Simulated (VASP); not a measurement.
# Ti5AlN6 (P-3m1) in VASP: further runs

The runs below take Ti5AlN6 through single point, with PBE.

Program: VASP 6.6.1. These are calculated values, not measurements. Logs are shortened: lines on timing, memory, paths and dates and some standing lists are left out, and cuts for length are marked.

## Step 1: The cell of the first run

Symmetry: P-3m1, No. 164, trigonal system. The conventional cell has a = 2.980 Å, b = 2.980 Å, c = 14.694 Å, α = 90.00°, β = 90.00°, γ = 120.00°. Within 2.8 Å of Ti (site symmetry -3m) lie 6 N at 2.11 Å. Within 2.8 Å of Ti (site symmetry 3m) lie 6 N at 2.11 to 2.13 Å. Ti (site symmetry 3m) has 6 N at 2.09 to 2.17 Å within 2.8 Å. Within 2.7 Å of Al (site symmetry -3m) lie 6 N at 2.06 Å. Within 2.8 Å of N (site symmetry 3m) lie 6 Ti at 2.11 to 2.13 Å. N (site symmetry 3m) has 6 Ti at 2.09 to 2.11 Å within 2.8 Å. N (site symmetry 3m) has 3 Al at 2.06 Å and 3 Ti at 2.17 Å within 2.7 Å.

## Step 2: Single point, PBE, collinear spin

The input, INCAR:

```
SYSTEM = Ti5AlN6
ALGO = Normal
EDIFF = 1E-7
ENCUT = 520
GGA = PE
ISIF = 2
ISMEAR = 0
ISPIN = 2
LASPH = .True.
LCHARG = .False.
LMAXMIX = 4
LORBIT = 11
LREAL = .False.
LWAVE = .False.
MAGMOM = 1 1 1 1 1 0 0 0 0 0 0 0
NBANDS = 62
NELM = 150
PREC = Accurate
SIGMA = 0.1
```

The input, KPOINTS:

```
k-points
0
Gamma
  6 6 2
  0 0 0
```

The input, POSCAR:

```
Ti5AlN6
1.0
    2.9803468000      0.0000000000      0.0000000000
   -1.4901734000      2.5810561000      0.0000000000
    0.0000000000      0.0000000000     14.6935812000
Ti Al N
5 1 6
Direct
    0.0000000000      0.0000000000      0.0000000000
    0.6666667000      0.3333333000      0.1687660000
    0.3333333000      0.6666667000      0.3321800000
    0.6666667000      0.3333333000      0.6678200000
    0.3333333000      0.6666667000      0.8312340000
    0.0000000000      0.0000000000      0.5000000000
    0.3333333000      0.6666667000      0.0836950000
    0.0000000000      0.0000000000      0.2518640000
    0.6666667000      0.3333333000      0.4226770000
    0.3333333000      0.6666667000      0.5773230000
    0.0000000000      0.0000000000      0.7481360000
    0.6666667000      0.3333333000      0.9163050000
```

Potentials or basis: VASP PAW PBE potentials, release 64 (Ti_sv, Al, N).

Launch:

```bash
$ cat potpaw_PBE.64/Ti_sv/POTCAR potpaw_PBE.64/Al/POTCAR potpaw_PBE.64/N/POTCAR > POTCAR
$ mpirun -np 1 vasp_std > vasp.out
```

OUTCAR:

```text
SYSTEM = Ti5AlN6
   EDIFF = 1E-7
   ENCUT = 520
   GGA = PE
   ISIF = 2
   ISMEAR = 0
   ISPIN = 2
   LASPH = .True.
   LORBIT = 11
   LREAL = .False.
   NELM = 150
   PREC = Accurate

 ion  position               nearest neighbor table
   1  0.000  0.000  0.000-   7 2.11  12 2.11  12 2.11   7 2.11  12 2.11   7 2.11
   2  0.667  0.333  0.169-   8 2.11   8 2.11   8 2.11   7 2.13   7 2.13   7 2.13
   3  0.333  0.667  0.332-   8 2.09   8 2.09   8 2.09   9 2.17   9 2.17   9 2.17   6 3.01   6 3.01
                             6 3.01
   4  0.667  0.333  0.668-  11 2.09  11 2.09  11 2.09  10 2.17  10 2.17  10 2.17   6 3.01   6 3.01
                             6 3.01
   5  0.333  0.667  0.831-  11 2.11  11 2.11  11 2.11  12 2.13  12 2.13  12 2.13
   6  0.000  0.000  0.500-   9 2.06  10 2.06   9 2.06  10 2.06   9 2.06  10 2.06   3 3.01   4 3.01
                             3 3.01   4 3.01   4 3.01   3 3.01
   7  0.333  0.667  0.084-   1 2.11   1 2.11   1 2.11   2 2.13   2 2.13   2 2.13
   8  0.000  0.000  0.252-   3 2.09   3 2.09   3 2.09   2 2.11   2 2.11   2 2.11
   9  0.667  0.333  0.423-   6 2.06   6 2.06   6 2.06   3 2.17   3 2.17   3 2.17
  10  0.333  0.667  0.577-   6 2.06   6 2.06   6 2.06   4 2.17   4 2.17   4 2.17
  11  0.000  0.000  0.748-   4 2.09   4 2.09   4 2.09   5 2.11   5 2.11   5 2.11
  12  0.667  0.333  0.916-   1 2.11   1 2.11   1 2.11   5 2.13   5 2.13   5 2.13

  LATTYP: Found a hexagonal cell.
 ALAT       =     2.9803468000
 C/A-ratio  =     4.9301581950

  Lattice vectors:

 A1 = (   2.9803468000,   0.0000000000,   0.0000000000)
 A2 = (  -1.4901734000,   2.5810561000,   0.0000000000)
 A3 = (   0.0000000000,   0.0000000000,  14.6935812000)

Analysis of symmetry for initial positions (statically):
=====================================================================
 Subroutine PRICEL returns:
 Original cell was already a primitive cell.

 Routine SETGRP: Setting up the symmetry group for a
 hexagonal supercell.

 Subroutine GETGRP returns: Found 12 space group operations
 (whereof 12 operations were pure point group operations)
 out of a pool of 24 trial point group operations.

The static configuration has the point symmetry D_3d.

Analysis of symmetry for dynamics (positions and initial velocities):
=====================================================================
 Subroutine PRICEL returns:
 Original cell was already a primitive cell.

 Routine SETGRP: Setting up the symmetry group for a
 hexagonal supercell.

 Subroutine GETGRP returns: Found 12 space group operations
 (whereof 12 operations were pure point group operations)
 out of a pool of 24 trial point group operations.

The dynamic configuration has the point symmetry D_3d.

Analysis of structural, dynamic, and magnetic symmetry:
=====================================================================
 Subroutine PRICEL returns:
 Original cell was already a primitive cell.

 Routine SETGRP: Setting up the symmetry group for a
 hexagonal supercell.

 Subroutine GETGRP returns: Found 12 space group operations
 (whereof 12 operations were pure point group operations)
 out of a pool of 24 trial point group operations.

The overall configuration has the point symmetry D_3d.

 Subroutine INISYM returns: Found 12 space group operations
 (whereof 12 operations are pure point group operations),
 and found     1 'primitive' translations

----------------------------------------------------------------------------------------

                                     Primitive cell

  volume of cell :     113.0295

  direct lattice vectors                    reciprocal lattice vectors
     2.980346800  0.000000000  0.000000000     0.335531422  0.193719152  0.000000000
    -1.490173400  2.581056100  0.000000000     0.000000000  0.387438305  0.000000000
     0.000000000  0.000000000 14.693581200     0.000000000  0.000000000  0.068056928

  length of vectors
     2.980346800  2.980346851 14.693581200     0.387438311  0.387438305  0.068056928

[... 84 lines left out ...]
   LNONCOLLINEAR =      F non collinear calculations
   LSORBIT =      F    spin-orbit coupling
   LASPH  =      T    aspherical Exc in radial PAW
   ENCUT  =  520.0 eV  38.22 Ry    6.18 a.u.   5.54  5.54 27.32*2*pi/ulx,y,z
   NELM   =    150;   NELMIN=  2; NELMDL= -5     # of ELM steps
   EDIFF  = 0.1E-06   stopping-criterion for ELM
   LREAL  =      F    real-space projection
   EDIFFG = 0.1E-05   stopping-criterion for IOM
   NSW    =      0    number of steps for IOM
   IBRION =     -1    ionic relax: 0-MD 1-quasi-New 2-CG
   NFREE  =      0    steps in history (QN), initial steepest desc. (CG)
   ISIF   =      2    stress and relaxation
   ISYM   =      2    0-nonsym 1-usesym 2-fastsym
   POTIM  = 0.5000    time-step for ionic-motion
   TEBEG  =    0.0;   TEEND  =   0.0 temperature during run
   PSTRESS=    0.0 pullay stress
   NELECT =      93.0000    total number of electrons
   NUPDOWN=      -1.0000    fix difference up-down
   EMIN   =  10.00;   EMAX   =-10.00  energy-range for DOS
   EFERMI =   0.00;   METHOD = LEGACY
   ISMEAR =     0;   SIGMA  =   0.10  broadening in eV -4-tet -1-fermi 0-gaus
   EFERMI_NEDOS =   21; number of points for ismear=-14 and -15
   IALGO  =     38    algorithm
   IMIX   =      4    mixing-type and parameters
     AMIX     =   0.40;   BMIX     =  1.00
     AMIX_MAG =   1.60;   BMIX_MAG =  1.00
  volume/ion in A,a.u.               =       9.42        63.56
  Fermi-wavevector in a.u.,A,eV,Ry     =   1.534046  2.898927 32.018570  2.353299
  Thomas-Fermi vector in A             =   2.641029
   LORBIT       =     11    0 simple, 1 ext, 2 COOP (PROOUT), +10 PAW based schemes
   GGA     = PE    functional components
   LHFCALC =     F    Hartree Fock is set to
   AEXX    =    0.0000 exact exchange contribution
   IVDW    =     0    specifies the selected vdW correction
   LEPSILON=     F    determine dielectric tensor
   LRPA    =     F    only Hartree local field effects (RPA)
 spin polarized calculation
 Gauss-broadening in eV      SIGMA  =   0.10
  energy-cutoff  :      520.00
  volume of cell :      113.03
 maximum number of plane-waves:      3103
 NGX is ok and might be reduce to    24

 number of electron      93.0000023 magnetization       0.0059499

 number of electron      93.0000023 magnetization      -0.0005996

 Free energy of the ion-electron system (eV)
  ---------------------------------------------------
  ext. energy  EPLUGINS =         0.00000000
  ---------------------------------------------------
  free energy    TOTEN  =      -112.45675363 eV

  energy without entropy =     -112.43671903  energy(sigma->0) =     -112.44673633

 E-fermi :  11.3047     XC(G=0): -12.8581

 val. band max:       11.2728835054   @ k =   0.0000   0.0000   0.0000
 cond. band min:      11.3287694735   @ k =   0.1667   0.1667   0.0000
 fundamental gap:      0.0558859681
 Fermi energy:        11.3046846830

 spin component 1

 k-point     1 :       0.0000    0.0000    0.0000
  band No.  band energies     occupation
      1     -46.6226      1.00000
      2     -46.5026      1.00000
      3     -46.5010      1.00000
      4     -46.4296      1.00000
      5     -46.4252      1.00000
      6     -23.1539      1.00000
[... 843 lines left out ...]
     57      13.5789      0.00000
     58      13.5789      0.00000
 Fermi energy:        11.3046846830

 spin component 2

 k-point     1 :       0.0000    0.0000    0.0000
  band No.  band energies     occupation
      1     -46.6225      1.00000
      2     -46.5027      1.00000
      3     -46.5011      1.00000
      4     -46.4296      1.00000
      5     -46.4252      1.00000
      6     -23.1539      1.00000
[... 843 lines left out ...]
     57      13.5790      0.00000
     58      13.5790      0.00000
 [bands above 58 left out]

------------------------ aborting loop because EDIFF is reached ----------------------------------------

  FORCE on cell =-STRESS in cart. coord.  units (eV):
  Direction    XX          YY          ZZ          XY          YZ          ZX
  --------------------------------------------------------------------------------------
  -------------------------------------------------------------------------------------
  Total        0.0748162      0.0748162      0.2149029      0.0000000      0.0000000      0.0000000
  in kB        1.0605090      1.0605090      3.0462184      0.0000000      0.0000000      0.0000000
  external PRESSURE =       1.7224121 kB  Pullay stress =       0.0000000 kB

 VOLUME and BASIS-vectors are now :
 -----------------------------------------------------------------------------
  energy-cutoff  :      520.00
  volume of cell :      113.03
      direct lattice vectors                 reciprocal lattice vectors
     2.980346800  0.000000000  0.000000000     0.335531422  0.193719152  0.000000000
    -1.490173400  2.581056100  0.000000000     0.000000000  0.387438305  0.000000000
     0.000000000  0.000000000 14.693581200     0.000000000  0.000000000  0.068056928

 POSITION                                       TOTAL-FORCE (eV/Angst)
 -----------------------------------------------------------------------------------
      0.00000      0.00000      0.00000        -0.000000      0.000000      0.000000
      1.49017      0.86035      2.47978         0.000000      0.000000      0.213698
     -0.00000      1.72070      4.88091         0.000000     -0.000000     -0.060471
      1.49017      0.86035      9.81267        -0.000000      0.000000      0.060471
     -0.00000      1.72070     12.21380        -0.000000      0.000000     -0.213698
      0.00000      0.00000      7.34679        -0.000000      0.000000      0.000000
     -0.00000      1.72070      1.22978        -0.000000      0.000000     -0.108548
      0.00000      0.00000      3.70078        -0.000000      0.000000     -0.019561
      1.49017      0.86035      6.21064        -0.000000      0.000000      0.010276
     -0.00000      1.72070      8.48294        -0.000000     -0.000000     -0.010276
      0.00000      0.00000     10.99280        -0.000000     -0.000000      0.019561
      1.49017      0.86035     13.46380         0.000000      0.000000      0.108548
 -----------------------------------------------------------------------------------
    total drift:                               -0.000000      0.000000      0.000000

  FREE ENERGIE OF THE ION-ELECTRON SYSTEM (eV)
  ---------------------------------------------------
  free  energy   TOTEN  =      -112.4567536347 eV

  energy  without entropy=     -112.4367190308  energy(sigma->0) =     -112.44673633

 total charge

# of ion       s       p       d       tot
------------------------------------------
    1        2.186   6.234   1.963  10.383
    2        2.182   6.230   1.992  10.404
    3        2.186   6.227   1.955  10.368
    4        2.186   6.227   1.955  10.368
    5        2.182   6.230   1.992  10.404
    6        0.310   0.368   0.000   0.677
    7        1.246   2.510   0.000   3.757
    8        1.250   2.519   0.000   3.769
    9        1.230   2.537   0.000   3.767
   10        1.230   2.537   0.000   3.767
   11        1.250   2.519   0.000   3.769
   12        1.246   2.510   0.000   3.757
--------------------------------------------------
tot         18.687  46.648   9.856  75.191

 magnetization (x)

# of ion       s       p       d       tot
------------------------------------------
    1        0.000   0.000   0.000   0.000
    2        0.000   0.000   0.000   0.000
    3       -0.000  -0.000  -0.000  -0.000
    4       -0.000  -0.000  -0.000  -0.000
    5        0.000   0.000   0.000   0.000
    6       -0.000  -0.000   0.000  -0.000
    7       -0.000  -0.000   0.000  -0.000
    8        0.000   0.000   0.000   0.000
    9        0.000   0.000   0.000   0.000
   10        0.000   0.000   0.000   0.000
   11        0.000   0.000   0.000   0.000
   12       -0.000  -0.000   0.000  -0.000
--------------------------------------------------
tot          0.000   0.000  -0.000  -0.000
```

It took 5.4 min on 1 thread of Intel Xeon Platinum 8488C (Sapphire Rapids), shared host; peak memory 0.38 GiB.

What came out:

```yaml
Free_energy: -112.4568 eV
Pressure: 0.2 GPa
Largest_force: 0.214 eV/Å
Net_moment: 0.00 μB per cell
Valence_electrons_inside_the_program's_atomic_spheres: Ti 10.38, 10.40, 10.37 (each value once); Al 0.68; N 3.76, 3.77 (each value once)
```

Forces on the atoms (eV/Å):
```
Ti   0.000  0.000  0.000
Ti   0.000  0.000  0.214
Ti   0.000  0.000 -0.060
Ti   0.000  0.000  0.060
Ti   0.000  0.000 -0.214
Al   0.000  0.000  0.000
N    0.000  0.000 -0.109
N    0.000  0.000 -0.020
N    0.000  0.000  0.010
N    0.000  0.000 -0.010
N    0.000  0.000  0.020
N    0.000  0.000  0.109
```

Caveat: the k points lie up to 0.41 Å⁻¹ apart.

## Step 3: Single point, PBE, collinear spin

The input, INCAR:

```
PREC     = Accurate       # precision mode
ENCUT    = 520            # plane-wave cutoff, eV
EDIFF    = 1E-6           # SCF threshold, eV
ISMEAR   = 0              # smearing method
SIGMA    = 0.1            # smearing width, eV
LREAL    = False          # projectors in reciprocal space
LASPH    = True           # aspherical terms in the spheres
NELM     = 150            # most SCF steps
ALGO     = Normal         # electronic algorithm
ISIF     = 2              # what is computed and relaxed
LWAVE    = False          # write WAVECAR
LCHARG   = True           # write CHGCAR
ISPIN    = 2              # spin polarisation
MAGMOM   = 1 1 1 1 1 0 0 0 0 0 0 0 # initial moments
LORBIT   = 11             # projections on sites
LMAXMIX  = 4              # l up to which the mixer works
GGA      = PE             # functional
LELF     = True           # ELF
LVHAR    = True         
NBANDS   = 62             # bands
```

The input, KPOINTS:

```
Automatic mesh
0
Gamma
  6 6 2
```

POSCAR is that of step 2.

Potentials or basis: VASP PAW PBE potentials, release 64 (Ti_sv, Al, N).

Launch:

```bash
$ cat potpaw_PBE.64/Ti_sv/POTCAR potpaw_PBE.64/Al/POTCAR potpaw_PBE.64/N/POTCAR > POTCAR
$ mpirun -np 1 vasp_std > vasp.out
```

OUTCAR:

```text
PREC = Accurate
   ENCUT = 520
   EDIFF = 1E-6
   ISMEAR = 0
   LREAL = False
   LASPH = True
   NELM = 150
   ISIF = 2
   ISPIN = 2
   LORBIT = 11
   GGA = PE

 ion  position               nearest neighbor table
   1  0.000  0.000  0.000-   7 2.11  12 2.11  12 2.11   7 2.11  12 2.11   7 2.11
   2  0.667  0.333  0.169-   8 2.11   8 2.11   8 2.11   7 2.13   7 2.13   7 2.13
   3  0.333  0.667  0.332-   8 2.09   8 2.09   8 2.09   9 2.17   9 2.17   9 2.17   6 3.01   6 3.01
                             6 3.01
   4  0.667  0.333  0.668-  11 2.09  11 2.09  11 2.09  10 2.17  10 2.17  10 2.17   6 3.01   6 3.01
                             6 3.01
   5  0.333  0.667  0.831-  11 2.11  11 2.11  11 2.11  12 2.13  12 2.13  12 2.13
   6  0.000  0.000  0.500-   9 2.06  10 2.06   9 2.06  10 2.06   9 2.06  10 2.06   3 3.01   4 3.01
[... 1972 lines left out ...]
 -----------------------------------------------------------------------------------
    total drift:                               -0.000000      0.000000      0.000000

  FREE ENERGIE OF THE ION-ELECTRON SYSTEM (eV)
  ---------------------------------------------------
  free  energy   TOTEN  =      -112.4567534037 eV

  energy  without entropy=     -112.4367259208  energy(sigma->0) =     -112.44673966

 total charge

# of ion       s       p       d       tot
------------------------------------------
    1        2.186   6.234   1.963  10.383
    2        2.182   6.230   1.992  10.404
    3        2.186   6.227   1.955  10.368
    4        2.186   6.227   1.955  10.368
    5        2.182   6.230   1.992  10.404
    6        0.310   0.368   0.000   0.677
    7        1.246   2.510   0.000   3.757
    8        1.250   2.519   0.000   3.769
    9        1.230   2.537   0.000   3.767
   10        1.230   2.537   0.000   3.767
   11        1.250   2.519   0.000   3.769
   12        1.246   2.510   0.000   3.757
--------------------------------------------------
tot         18.687  46.648   9.855  75.191

 magnetization (x)

# of ion       s       p       d       tot
------------------------------------------
    1        0.000   0.000   0.000   0.000
    2        0.000   0.000   0.000   0.000
    3       -0.000  -0.000  -0.000  -0.000
    4       -0.000  -0.000  -0.000  -0.000
    5        0.000   0.000   0.000   0.000
    6       -0.000  -0.000   0.000  -0.000
    7       -0.000  -0.000   0.000  -0.000
    8        0.000   0.000   0.000   0.000
    9        0.000   0.000   0.000   0.000
   10        0.000   0.000   0.000   0.000
   11        0.000   0.000   0.000   0.000
   12       -0.000  -0.000   0.000  -0.000
--------------------------------------------------
tot         -0.000  -0.000   0.000   0.000
```

It took 5.9 min on 1 thread of Intel Xeon Platinum 8488C (Sapphire Rapids), shared host; peak memory 0.37 GiB.

What came out:

| Property | Result |
| --- | --- |
| Free energy | -112.4568 eV |
| Pressure | 0.2 GPa |
| Largest force | 0.214 eV/Å |
| Net moment | 0.00 μB per cell |
| Valence electrons inside the program's atomic spheres | Ti 10.38, 10.40, 10.37 (each value once); Al 0.68; N 3.76, 3.77 (each value once) |

Forces on the atoms (eV/Å):
```
Ti   0.000  0.000  0.000
Ti   0.000  0.000  0.214
Ti   0.000  0.000 -0.061
Ti   0.000  0.000  0.061
Ti   0.000  0.000 -0.214
Al   0.000  0.000  0.000
N    0.000  0.000 -0.108
N    0.000  0.000 -0.020
N    0.000  0.000  0.011
N    0.000  0.000 -0.011
N    0.000  0.000  0.020
N    0.000  0.000  0.108
```

Caveat: the k points lie up to 0.41 Å⁻¹ apart.
